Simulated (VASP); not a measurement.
# GaO3 (Pm-3n) in VASP: single point with PBE

Aim: the single point of GaO3 with PBE.

Program: VASP 6.6.1. These are calculated values, not measurements. Logs are shortened: lines on timing, memory, paths and dates and some standing lists are left out, and cuts for length are marked.

## (1) The cell of the first run

It takes space group Pm-3n (No. 223, cubic). The conventional cell has a = 4.075 Å, b = 4.075 Å, c = 4.075 Å, α = 90.00°, β = 90.00°, γ = 90.00°. Within 3.0 Å of Ga (site symmetry m-3) lie 12 O at 2.28 Å. O (site symmetry -4m2) has 10 O at 2.04 to 2.50 Å and 4 Ga at 2.28 Å within 2.7 Å.

The cell was generated, and may not be a known phase.

## (2) Single point, PBE

INCAR reads:

```
SYSTEM = GaO3
  PREC = Accurate
  ENCUT = 600
  EDIFF = 1E-6
  ISMEAR = 0
  SIGMA = 0.2
  LREAL = .FALSE.
  LASPH = .TRUE.
  NELM = 120
  ALGO = Normal
  ISIF = 2
  LWAVE = .FALSE.
  LCHARG = .TRUE.
  GGA = PE
  LELF = .TRUE.
  LVHAR = .TRUE.
  NBANDS = 41
  GGA_COMPAT = .FALSE.
```

KPOINTS reads:

```
regular mesh
0
G
  4 4 4
  0 0 0
```

POSCAR reads:

```
GaO3
1.0
    4.0747307170      0.0000000000      0.0000000000
    0.0000000000      4.0747307170      0.0000000000
    0.0000000000      0.0000000000      4.0747307170
Ga O
2 6
Direct
    0.0000000000      0.0000000000      0.0000000000
    0.5000000000      0.5000000000      0.5000000000
    0.2500000000      0.5000000000      0.0000000000
    0.7500000000      0.5000000000      0.0000000000
    0.0000000000      0.2500000000      0.5000000000
    0.0000000000      0.7500000000      0.5000000000
    0.5000000000      0.0000000000      0.2500000000
    0.5000000000      0.0000000000      0.7500000000
```

Potentials or basis: VASP PAW PBE potentials, release 64 (Ga_d, O).

On the command line:

```bash
$ cat potpaw_PBE.64/Ga_d/POTCAR potpaw_PBE.64/O/POTCAR > POTCAR
$ mpirun -np 1 vasp_std > vasp.out
```

OUTCAR:

```text
SYSTEM = GaO3
   PREC = Accurate
   ENCUT = 600
   EDIFF = 1E-6
   ISMEAR = 0
   LREAL = .FALSE.
   LASPH = .TRUE.
   NELM = 120
   ISIF = 2
   GGA = PE

 ion  position               nearest neighbor table
   1  0.000  0.000  0.000-   3 2.28   4 2.28   5 2.28   6 2.28   7 2.28   8 2.28   5 2.28   6 2.28
                             3 2.28   4 2.28   7 2.28   8 2.28
   2  0.500  0.500  0.500-   3 2.28   4 2.28   5 2.28   6 2.28   7 2.28   8 2.28   3 2.28   4 2.28
                             7 2.28   8 2.28   5 2.28   6 2.28
   3  0.250  0.500  0.000-   1 2.28   2 2.28   2 2.28   1 2.28
   4  0.750  0.500  0.000-   1 2.28   2 2.28   2 2.28   1 2.28
   5  0.000  0.250  0.500-   1 2.28   2 2.28   1 2.28   2 2.28
   6  0.000  0.750  0.500-   1 2.28   2 2.28   1 2.28   2 2.28
   7  0.500  0.000  0.250-   1 2.28   2 2.28   2 2.28   1 2.28
   8  0.500  0.000  0.750-   1 2.28   2 2.28   2 2.28   1 2.28

  LATTYP: Found a simple cubic cell.
 ALAT       =     4.0747307170

  Lattice vectors:

 A1 = (   4.0747307170,   0.0000000000,   0.0000000000)
 A2 = (   0.0000000000,   4.0747307170,   0.0000000000)
 A3 = (   0.0000000000,   0.0000000000,   4.0747307170)

Analysis of symmetry for initial positions (statically):
=====================================================================
 Subroutine PRICEL returns:
 Original cell was already a primitive cell.

 Routine SETGRP: Setting up the symmetry group for a
 simple cubic supercell.

 Subroutine GETGRP returns: Found 48 space group operations
 (whereof 24 operations were pure point group operations)
 out of a pool of 48 trial point group operations.

The static configuration has the point symmetry T_h .
 The point group associated with its full space group is O_h .

Analysis of symmetry for dynamics (positions and initial velocities):
=====================================================================
 Subroutine PRICEL returns:
 Original cell was already a primitive cell.

 Routine SETGRP: Setting up the symmetry group for a
 simple cubic supercell.

 Subroutine GETGRP returns: Found 48 space group operations
 (whereof 24 operations were pure point group operations)
 out of a pool of 48 trial point group operations.

The dynamic configuration has the point symmetry T_h .
 The point group associated with its full space group is O_h .

 Subroutine INISYM returns: Found 48 space group operations
[... 91 lines left out ...]
   LASPH  =      T    aspherical Exc in radial PAW
   ENCUT  =  600.0 eV  44.10 Ry    6.64 a.u.   8.14  8.14  8.14*2*pi/ulx,y,z
   NELM   =    120;   NELMIN=  2; NELMDL= -5     # of ELM steps
   EDIFF  = 0.1E-05   stopping-criterion for ELM
   LREAL  =      F    real-space projection
[... 7 lines left out ...]
   TEBEG  =    0.0;   TEEND  =   0.0 temperature during run
   PSTRESS=    0.0 pullay stress
   NELECT =      62.0000    total number of electrons
   NUPDOWN=      -1.0000    fix difference up-down
   EMIN   =  10.00;   EMAX   =-10.00  energy-range for DOS
   EFERMI =   0.00;   METHOD = LEGACY
   ISMEAR =     0;   SIGMA  =   0.20  broadening in eV -4-tet -1-fermi 0-gaus
   EFERMI_NEDOS =   21; number of points for ismear=-14 and -15
   IALGO  =     38    algorithm
   IMIX   =      4    mixing-type and parameters
     AMIX     =   0.40;   BMIX     =  1.00
     AMIX_MAG =   1.60;   BMIX_MAG =  1.00
  volume/ion in A,a.u.               =       8.46        57.07
  Fermi-wavevector in a.u.,A,eV,Ry     =   1.590156  3.004960 34.403652  2.528597
  Thomas-Fermi vector in A             =   2.688895
   LORBIT       =      0    0 simple, 1 ext, 2 COOP (PROOUT), +10 PAW based schemes
   GGA     = PE    functional components
   LHFCALC =     F    Hartree Fock is set to
   AEXX    =    0.0000 exact exchange contribution
   IVDW    =     0    specifies the selected vdW correction
   LEPSILON=     F    determine dielectric tensor
   LRPA    =     F    only Hartree local field effects (RPA)
 non-spin polarized calculation
 Gauss-broadening in eV      SIGMA  =   0.20
  energy-cutoff  :      600.00
  volume of cell :       67.65
 maximum number of plane-waves:      2301
 NGX is ok and might be reduce to    36

 number of electron      61.9999992 magnetization

 Free energy of the ion-electron system (eV)
  ---------------------------------------------------
  ext. energy  EPLUGINS =         0.00000000
  ---------------------------------------------------
  free energy    TOTEN  =       -33.82478392 eV

  energy without entropy =      -33.65230990  energy(sigma->0) =      -33.73854691

 E-fermi :   5.0081     XC(G=0): -12.7562

 val. band max:        4.9894290513   @ k =   0.2500   0.2500   0.0000
 cond. band min:       5.0475751659   @ k =   0.5000   0.0000   0.0000
 fundamental gap:      0.0581461146
 Fermi energy:         5.0081030538

 k-point     1 :       0.0000    0.0000    0.0000
  band No.  band energies     occupation
      1     -15.4778      2.00000
      2     -12.8222      2.00000
      3     -12.8222      2.00000
      4     -10.4947      2.00000
      5     -10.4947      2.00000
      6     -10.4947      2.00000
[... 429 lines left out ...]
     40      15.4884      0.00000
     41      15.4884      0.00000

------------------------ aborting loop because EDIFF is reached ----------------------------------------

  FORCE on cell =-STRESS in cart. coord.  units (eV):
  Direction    XX          YY          ZZ          XY          YZ          ZX
  --------------------------------------------------------------------------------------
  -------------------------------------------------------------------------------------
  Total        0.1319410      0.1319410      0.1319410      0.0000000     -0.0000000      0.0000000
  in kB        3.1245930      3.1245930      3.1245930      0.0000000     -0.0000000      0.0000000
  external PRESSURE =       3.1245930 kB  Pullay stress =       0.0000000 kB

 VOLUME and BASIS-vectors are now :
 -----------------------------------------------------------------------------
  energy-cutoff  :      600.00
  volume of cell :       67.65
      direct lattice vectors                 reciprocal lattice vectors
     4.074730717  0.000000000  0.000000000     0.245414990  0.000000000  0.000000000
     0.000000000  4.074730717  0.000000000     0.000000000  0.245414990  0.000000000
     0.000000000  0.000000000  4.074730717     0.000000000  0.000000000  0.245414990

 POSITION                                       TOTAL-FORCE (eV/Angst)
 -----------------------------------------------------------------------------------
      0.00000      0.00000      0.00000        -0.000000     -0.000000     -0.000000
      2.03737      2.03737      2.03737        -0.000000     -0.000000     -0.000000
      1.01868      2.03737      0.00000         0.000000     -0.000000     -0.000000
      3.05605      2.03737      0.00000        -0.000000      0.000000      0.000000
      0.00000      1.01868      2.03737        -0.000000     -0.000000      0.000000
      0.00000      3.05605      2.03737         0.000000      0.000000     -0.000000
      2.03737      0.00000      1.01868        -0.000000      0.000000     -0.000000
      2.03737      0.00000      3.05605         0.000000      0.000000      0.000000
 -----------------------------------------------------------------------------------
    total drift:                                0.000000      0.000000      0.000000

  FREE ENERGIE OF THE ION-ELECTRON SYSTEM (eV)
  ---------------------------------------------------
  free  energy   TOTEN  =       -33.8247839163 eV

  energy  without entropy=      -33.6523098972  energy(sigma->0) =      -33.73854691
```

OSZICAR:

```text
N       E                     dE             d eps       ncg     rms          rms(c)
DAV:   1     0.716741465271E+03    0.71674E+03   -0.33542E+04  1028   0.285E+03
DAV:   2     0.682538944303E+02   -0.64849E+03   -0.60499E+03   916   0.662E+02
DAV:   3    -0.319110138183E+02   -0.10016E+03   -0.94379E+02   962   0.196E+02
DAV:   4    -0.369035316192E+02   -0.49925E+01   -0.49226E+01   866   0.474E+01
DAV:   5    -0.370452892735E+02   -0.14176E+00   -0.14139E+00  1103   0.765E+00    0.110E+01
DAV:   6    -0.340815710524E+02    0.29637E+01   -0.56001E+00  1231   0.309E+01    0.435E+00
DAV:   7    -0.338868514019E+02    0.19472E+00   -0.58073E-01  1160   0.521E+00    0.225E+00
DAV:   8    -0.338279126229E+02    0.58939E-01   -0.17833E-01   860   0.314E+00    0.362E-01
DAV:   9    -0.338246661487E+02    0.32465E-02   -0.19467E-02  1288   0.207E+00    0.104E-01
DAV:  10    -0.338248085272E+02   -0.14238E-03   -0.23001E-03  1125   0.481E-01    0.354E-02
DAV:  11    -0.338247810211E+02    0.27506E-04   -0.21465E-04  1227   0.183E-01    0.491E-03
DAV:  12    -0.338247852744E+02   -0.42533E-05   -0.40595E-05   929   0.401E-02    0.532E-03
DAV:  13    -0.338247840890E+02    0.11854E-05   -0.98599E-07   681   0.855E-03    0.178E-03
DAV:  14    -0.338247839163E+02    0.17268E-06   -0.56031E-07   539   0.517E-03
   1 F= -.33824784E+02 E0= -.33738547E+02  d E =-.172474E+00
```

stdout:

```text
POSCAR found type information on POSCAR GaO
 POSCAR found :  2 types and       8 ions
 scaLAPACK will be used
 LDA part: xc-table for (Slater+PW92), standard interpolation
 POSCAR, INCAR and KPOINTS ok, starting setup
 FFT: planning ... GRIDC
 FFT: planning ... GRID_SOFT
 FFT: planning ... GRID
 WAVECAR not read
 entering main loop
```

Run time: 34 s. Hardware: 1 thread of Intel Xeon 8481C, shared host; peak memory 0.21 GiB.

Results:

```
Free energy            : -33.8248 eV
Pressure               : 0.3 GPa
Band gap on the k mesh : zero (bands 31 and 32 overlap by 0.58 eV)
```

Caveat: the k points lie up to 0.39 Å⁻¹ apart, too coarse for converged energies and pressures of a metal.

The gap in the log of VASP goes by the Fermi energy; the results here count the filled bands.